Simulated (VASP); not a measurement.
# AlAs (F-43m) in VASP: notebook

Runs on AlAs. Level: PBE. Tasks: single point.

Everything below comes from runs of VASP 6.6.1. Logs are shortened: lines on timing, memory, paths and dates and some standing lists are left out, and cuts for length are marked.

## (1) The cell of the first run

Symmetry: F-43m, No. 216, cubic system. Conventional cell: a = 5.486 Å, b = 5.486 Å, c = 5.486 Å, α = 90.00°, β = 90.00°, γ = 90.00°. Within 3.1 Å of Al (site symmetry -43m) lie 4 As at 2.38 Å. As (site symmetry -43m) has 4 Al at 2.38 Å within 3.1 Å.

## (2) Single point, PBE

File INCAR:

```
SYSTEM = AlAs
PREC = Accurate
ENCUT = 500
EDIFF = 1E-6
ISMEAR = 0
SIGMA = 0.01
LREAL = .False.
LASPH = .True.
NELM = 120
ALGO = Normal
ISIF = 2
LWAVE = .False.
LCHARG = .False.
GGA = PE
NBANDS = 11
GGA_COMPAT = .False.
```

File KPOINTS:

```
Automatic mesh
0
Gamma
  4 4 4
  0 0 0
```

File POSCAR:

```
AlAs
1.0
    0.0000000000      2.7428411000      2.7428411000
    2.7428411000      0.0000000000      2.7428411000
    2.7428411000      2.7428411000      0.0000000000
Al As
1 1
Direct
    0.0000000000      0.0000000000      0.0000000000
    0.2500000000      0.2500000000      0.2500000000
```

Potentials or basis: VASP PAW PBE potentials, release 64 (Al, As).

On the command line:

```sh
$ cat potpaw_PBE.64/Al/POTCAR potpaw_PBE.64/As/POTCAR > POTCAR
$ mpirun -np 1 vasp_std > vasp.out
```

OUTCAR:

```text
SYSTEM = AlAs
   PREC = Accurate
   ENCUT = 500
   EDIFF = 1E-6
   ISMEAR = 0
   LREAL = .False.
   LASPH = .True.
   NELM = 120
   ISIF = 2
   GGA = PE

 ion  position               nearest neighbor table
   1  0.000  0.000  0.000-   2 2.38   2 2.38   2 2.38   2 2.38
   2  0.250  0.250  0.250-   1 2.38   1 2.38   1 2.38   1 2.38

  LATTYP: Found a face centered cubic cell.
 ALAT       =     5.4856822000

  Lattice vectors:

 A1 = (   0.0000000000,   2.7428411000,   2.7428411000)
 A2 = (   2.7428411000,   0.0000000000,   2.7428411000)
 A3 = (   2.7428411000,   2.7428411000,   0.0000000000)

Analysis of symmetry for initial positions (statically):
=====================================================================
 Subroutine PRICEL returns:
 Original cell was already a primitive cell.

 Routine SETGRP: Setting up the symmetry group for a
 face centered cubic supercell.

 Subroutine GETGRP returns: Found 24 space group operations
 (whereof 24 operations were pure point group operations)
 out of a pool of 48 trial point group operations.

The static configuration has the point symmetry T_d .

Analysis of symmetry for dynamics (positions and initial velocities):
=====================================================================
 Subroutine PRICEL returns:
 Original cell was already a primitive cell.

 Routine SETGRP: Setting up the symmetry group for a
 face centered cubic supercell.

 Subroutine GETGRP returns: Found 24 space group operations
 (whereof 24 operations were pure point group operations)
 out of a pool of 48 trial point group operations.

The dynamic configuration has the point symmetry T_d .

 Subroutine INISYM returns: Found 24 space group operations
 (whereof 24 operations are pure point group operations),
 and found     1 'primitive' translations

----------------------------------------------------------------------------------------

                                     Primitive cell

  volume of cell :      41.2698

  direct lattice vectors                    reciprocal lattice vectors
     0.000000000  2.742841100  2.742841100    -0.182292733  0.182292733  0.182292733
     2.742841100  0.000000000  2.742841100     0.182292733 -0.182292733  0.182292733
     2.742841100  2.742841100  0.000000000     0.182292733  0.182292733 -0.182292733

  length of vectors
     3.878963083  3.878963083  3.878963083     0.315740275  0.315740275  0.315740275

  position of ions in fractional coordinates (direct lattice)
     0.000000000  0.000000000  0.000000000
[... 68 lines left out ...]
   ISYM   =      2    0-nonsym 1-usesym 2-fastsym
   POTIM  = 0.5000    time-step for ionic-motion
   TEBEG  =    0.0;   TEEND  =   0.0 temperature during run
   PSTRESS=    0.0 pullay stress
   NELECT =       8.0000    total number of electrons
   NUPDOWN=      -1.0000    fix difference up-down
   EMIN   =  10.00;   EMAX   =-10.00  energy-range for DOS
   EFERMI =   0.00;   METHOD = LEGACY
   ISMEAR =     0;   SIGMA  =   0.01  broadening in eV -4-tet -1-fermi 0-gaus
   EFERMI_NEDOS =   21; number of points for ismear=-14 and -15
   IALGO  =     38    algorithm
   IMIX   =      4    mixing-type and parameters
     AMIX     =   0.40;   BMIX     =  1.00
     AMIX_MAG =   1.60;   BMIX_MAG =  1.00
  volume/ion in A,a.u.               =      20.63       139.25
  Fermi-wavevector in a.u.,A,eV,Ry     =   0.947460  1.790440 12.213682  0.897680
  Thomas-Fermi vector in A             =   2.075555
   LORBIT       =      0    0 simple, 1 ext, 2 COOP (PROOUT), +10 PAW based schemes
   GGA     = PE    functional components
   LHFCALC =     F    Hartree Fock is set to
   AEXX    =    0.0000 exact exchange contribution
   IVDW    =     0    specifies the selected vdW correction
   LEPSILON=     F    determine dielectric tensor
   LRPA    =     F    only Hartree local field effects (RPA)
 non-spin polarized calculation
 Gauss-broadening in eV      SIGMA  =   0.01
  energy-cutoff  :      500.00
  volume of cell :       41.27
 maximum number of plane-waves:      1067
   NGX = 15   NGY = 15   NGZ = 15

 number of electron       8.0000001 magnetization

 Free energy of the ion-electron system (eV)
  ---------------------------------------------------
  ext. energy  EPLUGINS =         0.00000000
  ---------------------------------------------------
  free energy    TOTEN  =        -9.07153350 eV

  energy without entropy =       -9.07153350  energy(sigma->0) =       -9.07153350

 E-fermi :   4.8829     XC(G=0):  -9.3940

 val. band max:        4.7694918629   @ k =   0.0000   0.0000   0.0000
 cond. band min:       5.9982668963   @ k =   0.5000   0.5000   0.0000
 fundamental gap:      1.2287750335
 Fermi energy:         4.8828675879

 k-point     1 :       0.0000    0.0000    0.0000
  band No.  band energies     occupation
      1      -7.6568      2.00000
      2       4.7695      2.00000
      3       4.7695      2.00000
      4       4.7695      2.00000
      5       7.5980      0.00000
      6       9.1917      0.00000
      7       9.1917      0.00000
      8       9.1917      0.00000
      9      13.9394      0.00000
     10      13.9394      0.00000
     11      14.1552      0.00000
[... 85 lines left out ...]
 k-point     8 :      -0.2500    0.5000    0.2500
  band No.  band energies     occupation
      1      -5.3030      2.00000
      2      -0.6052      2.00000
      3       1.1991      2.00000
      4       1.5973      2.00000
      5       9.1086      0.00000
      6      10.7928      0.00000
      7      10.8835      0.00000
      8      10.9098      0.00000
      9      16.0457      0.00000
     10      17.7838      0.00000
     11      18.0690      0.00000

------------------------ aborting loop because EDIFF is reached ----------------------------------------

  FORCE on cell =-STRESS in cart. coord.  units (eV):
  Direction    XX          YY          ZZ          XY          YZ          ZX
  --------------------------------------------------------------------------------------
  -------------------------------------------------------------------------------------
  Total        3.1558962      3.1558962      3.1558962      0.0000000      0.0000000      0.0000000
  in kB      122.5184096    122.5184096    122.5184096      0.0000000      0.0000000      0.0000000
  external PRESSURE =     122.5184096 kB  Pullay stress =       0.0000000 kB

 VOLUME and BASIS-vectors are now :
 -----------------------------------------------------------------------------
  energy-cutoff  :      500.00
  volume of cell :       41.27
      direct lattice vectors                 reciprocal lattice vectors
     0.000000000  2.742841100  2.742841100    -0.182292733  0.182292733  0.182292733
     2.742841100  0.000000000  2.742841100     0.182292733 -0.182292733  0.182292733
     2.742841100  2.742841100  0.000000000     0.182292733  0.182292733 -0.182292733

 POSITION                                       TOTAL-FORCE (eV/Angst)
 -----------------------------------------------------------------------------------
      0.00000      0.00000      0.00000        -0.000000     -0.000000     -0.000000
      1.37142      1.37142      1.37142         0.000000      0.000000      0.000000
 -----------------------------------------------------------------------------------
    total drift:                                0.000000      0.000000      0.000000

  FREE ENERGIE OF THE ION-ELECTRON SYSTEM (eV)
  ---------------------------------------------------
  free  energy   TOTEN  =        -9.0715335011 eV

  energy  without entropy=       -9.0715335011  energy(sigma->0) =       -9.07153350
```

It took 6.4 s on 1 thread of Intel Xeon 6975P-C, shared host; peak memory 0.15 GiB.

Results:

```
Free energy            : -9.0715 eV
Pressure               : 12.3 GPa
Band gap on the k mesh : 1.23 eV, indirect (least direct gap 2.83 eV)
```

Caveat: the k points lie up to 0.50 Å⁻¹ apart.

## (3) Single point, PBE

This run uses another cell than the first one, of 23.27 Å³/atom, 1.128 times its volume.

File INCAR:

```
PREC = Accurate
ENCUT = 500
EDIFF = 1E-6
ISMEAR = 0
SIGMA = 0.01
LREAL = False
LASPH = True
NELM = 120
ALGO = Normal
ISIF = 2
LWAVE = False
LCHARG = False
GGA = PE
NBANDS = 11
GGA_COMPAT = False
```

File KPOINTS:

```
regular mesh
0
Gamma
  4 4 4
```

File POSCAR:

```
AlAs
1.0
    0.0000000000      2.8549159000      2.8549159000
    2.8549159000      0.0000000000      2.8549159000
    2.8549159000      2.8549159000      0.0000000000
Al As
1 1
Direct
    0.0000000000      0.0000000000      0.0000000000
    0.2500000000      0.2500000000      0.2500000000
```

Potentials or basis: VASP PAW PBE potentials, release 64 (Al, As).

On the command line:

```sh
$ cat potpaw_PBE.64/Al/POTCAR potpaw_PBE.64/As/POTCAR > POTCAR
$ mpirun -np 1 vasp_std > vasp.out
```

It took 7 s on 1 thread of Intel Xeon 6975P-C, shared host; peak memory 0.16 GiB.

It converged, with:

```
Free energy            : -9.2730 eV
Pressure               : 1.1 GPa
Band gap on the k mesh : 1.45 eV, indirect (least direct gap 1.85 eV)
```

Levels at points of the mesh, in eV from the valence-band top:
```csv
k point,band 1,band 2,band 3,band 4,band 5,band 6,band 7,band 8,band 9
"(0.00, 0.00, 0.00)",-11.72,0.00,0.00,0.00,1.85,4.21,4.21,4.21,8.72
"(0.50, 0.00, 0.00)",-10.35,-5.48,-0.81,-0.81,2.03,4.63,4.63,7.69,10.98
"(0.50, 0.50, 0.00)",-9.82,-5.36,-2.13,-2.13,1.45,2.27,10.12,10.12,11.50
```

Caveat: the k points lie up to 0.48 Å⁻¹ apart. A k mesh can miss the band edges.

## (4) Single point, PBE

File INCAR:

```
  PREC = Accurate
  ENCUT = 500
  EDIFF = 1E-6
  ISMEAR = 0
  SIGMA = 0.01
  LREAL = F
  LASPH = T
  NELM = 120
  ALGO = Normal
  ISIF = 2
  LWAVE = F
  LCHARG = F
  GGA = PE
  NBANDS = 11
  GGA_COMPAT = F
```

File KPOINTS:

```
Automatic mesh
0
Gamma
  4 4 4
```

File POSCAR:

```
AlAs
1.0
    0.0000000000      2.7428411000      2.7428411000
    2.7428411000      0.0000000000      2.7428411000
    2.7428411000      2.7428411000      0.0000000000
Al As
1 1
Direct
    0.0000000000      0.0000000000      0.0000000000
    0.2500000000      0.2500000000      0.2500000000
```

On the command line:

```sh
$ cat potpaw_PBE.64/Al/POTCAR potpaw_PBE.64/As/POTCAR > POTCAR
$ mpirun -np 1 vasp_std > vasp.out
```

Run time: 5.8 s. Hardware: 1 thread of Intel Xeon 6975P-C, shared host; peak memory 0.15 GiB.

Results (log left out):

- Free energy: -9.0715 eV
- Pressure: 12.3 GPa
- Band gap on the k mesh: 1.23 eV, indirect (least direct gap 2.83 eV)

Levels at points of the mesh, in eV from the valence-band top:
```csv
k point,band 1,band 2,band 3,band 4,band 5,band 6,band 7,band 8
"(0.00, 0.00, 0.00)",-12.43,0.00,0.00,0.00,2.83,4.42,4.42,4.42
"(0.50, 0.00, 0.00)",-10.77,-6.03,-0.90,-0.90,2.49,4.71,4.71,7.89
"(0.50, 0.50, 0.00)",-10.12,-5.80,-2.40,-2.40,1.23,2.26,11.05,11.05
```

Caveat: the k points lie up to 0.50 Å⁻¹ apart. As with any semilocal functional, this PBE gap is likely too small.

## (5) Single point, PBE

This run uses another cell than the first one, of 23.27 Å³/atom, 1.128 times its volume.

File INCAR:

```
SYSTEM = AlAs
PREC = Accurate
ENCUT = 500
EDIFF = 1E-6
ISMEAR = 0
SIGMA = 0.01
LREAL = .False.
LASPH = .True.
NELM = 120
ALGO = Normal
ISIF = 2
LWAVE = .False.
LCHARG = .False.
GGA = PE
NBANDS = 11
GGA_COMPAT = .False.
```

File KPOINTS:

```
Automatic mesh
0
Gamma
  4 4 4
  0 0 0
```

File POSCAR:

```
AlAs
1.0
    0.0000000000      2.8549159000      2.8549159000
    2.8549159000      0.0000000000      2.8549159000
    2.8549159000      2.8549159000      0.0000000000
Al As
1 1
Direct
    0.0000000000      0.0000000000      0.0000000000
    0.2500000000      0.2500000000      0.2500000000
```

On the command line:

```sh
$ cat potpaw_PBE.64/Al/POTCAR potpaw_PBE.64/As/POTCAR > POTCAR
$ mpirun -np 1 vasp_std > vasp.out
```

It took 7.3 s on 1 thread of Intel Xeon 6975P-C, shared host; peak memory 0.16 GiB.

It converged, with:

| Item | Value |
| --- | --- |
| Free energy | -9.2730 eV |
| Pressure | 1.1 GPa |
| Band gap on the k mesh | 1.45 eV, indirect (least direct gap 1.85 eV) |

Levels at points of the mesh, in eV from the valence-band top:
```csv
k point,band 1,band 2,band 3,band 4,band 5,band 6,band 7,band 8
"(0.00, 0.00, 0.00)",-11.72,0.00,0.00,0.00,1.85,4.21,4.21,4.21
"(0.50, 0.00, 0.00)",-10.35,-5.48,-0.81,-0.81,2.03,4.63,4.63,7.69
"(0.50, 0.50, 0.00)",-9.82,-5.36,-2.13,-2.13,1.45,2.27,10.12,10.12
```

Caveat: the k points lie up to 0.48 Å⁻¹ apart. A k mesh can miss the band edges.
